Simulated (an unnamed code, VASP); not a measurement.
**WC in VASP and in the unnamed code**

The input POSCAR:

```
WC
1.0
    2.9005014360      0.0000000000      0.0000000000
   -1.4502507180      2.5119079273      0.0000000000
    0.0000000000      0.0000000000      2.8290000000
W C
1 1
Direct
    0.0000000000      0.0000000000      0.0000000000
    0.7274923405      0.3637461703      0.5456192554
```

File INCAR.step1:

```
PREC = Accurate
ENCUT = 520
ISMEAR = 0
SIGMA = 0.15
LREAL = False
LASPH = True
NELM = 60
NBANDS = 16
GGA = PE
ALGO = Normal
EDIFF = 1E-4
LWAVE = True
LCHARG = False
```

Contents of INCAR.step2:

```
PREC = Accurate
ENCUT = 520
EDIFF = 1E-6
ISMEAR = 0
SIGMA = 0.15
LREAL = False
LASPH = True
NELM = 60
ALGO = Normal
ISIF = 2
LWAVE = False
LCHARG = False
METAGGA = R2SCAN
LMIXTAU = True
NBANDS = 16
ISTART = 1
```

The input KPOINTS:

```
regular mesh
0
Gamma
  18 18 16
```

Input for the unnamed code:

```yaml
crystal:
  lattice:
    - [2.900501436, 0.0, 0.0]
    - [-1.450250718, 2.5119079273, 0.0]
    - [0.0, 0.0, 2.829]
  atoms:
    - { symbol: W, position: [0.0, 0.0, 0.0] }
    - { symbol: C, position: [0.7274923405, 0.3637461703, 0.5456192554] }
basis:
  ecutwfc: 500
kpoints:
  mp_grid: { grid: [18, 18, 16] }
hamiltonian:
  xc: r2scan
scf:
  occupations: { method: gaussian, width: 0.15 }
output:
  forces: true
  stress: true
  eigenvalues: true
```

Change from the starting cell: all C atoms moved -0.200 Å, as atom 2 towards its neighbour atom 1 (W) at 2.192 Å.

Alike in both runs: task single point; functional r2SCAN; k mesh 18 × 18 × 16; occupations gaussian, width 0.15 eV; no spin polarisation.

```csv
,VASP,unnamed code
version,VASP 6.6.1,unnamed code
potentials or method,"VASP PAW PBE potentials, release 64 (W_sv, C)","scalar-relativistic, plane waves, PAW"
plane-wave cutoff (eV),520,500
valence electrons in the cell,18,18
```

The unnamed code gave:

```
gap on the k mesh at the Fermi level (eV)                     : none
pressure (GPa)                                                : 11.6
traceless stress, the component that is largest in VASP (GPa) : -6.13
rms of the force components (eV/Å)                            : 1.770
```

Which values does VASP return?

gap on the k mesh at the Fermi level (eV): none; pressure (GPa): 13.6; traceless stress, the component that is largest in VASP (GPa): -6.31; rms of the force components (eV/Å): 1.786.

VASP's potentials were made for PBE, not for r2SCAN. Atom by atom the forces differ by 0.018 eV/Å (rms over components). A gap of «none» marks a metal or a gap that the smearing closes. With one functional, cell and mesh, what is left measures potentials, basis and numerics.

Neither program's run includes spin-orbit coupling.

How long it took:

- unnamed code: 73 s of wall time on 1 thread of an Intel Xeon Platinum 8259CL (Skylake/Cascade Lake), started by `dft run input.yaml --threads 1 --pin off --max-ram 2560MiB --backend cpu --events-out ev --progress --plain --runs-dir out`.

Each time is that of a single run on a shared host, so it is rough. A time includes anything else that the run computed. The unnamed code was a development build.
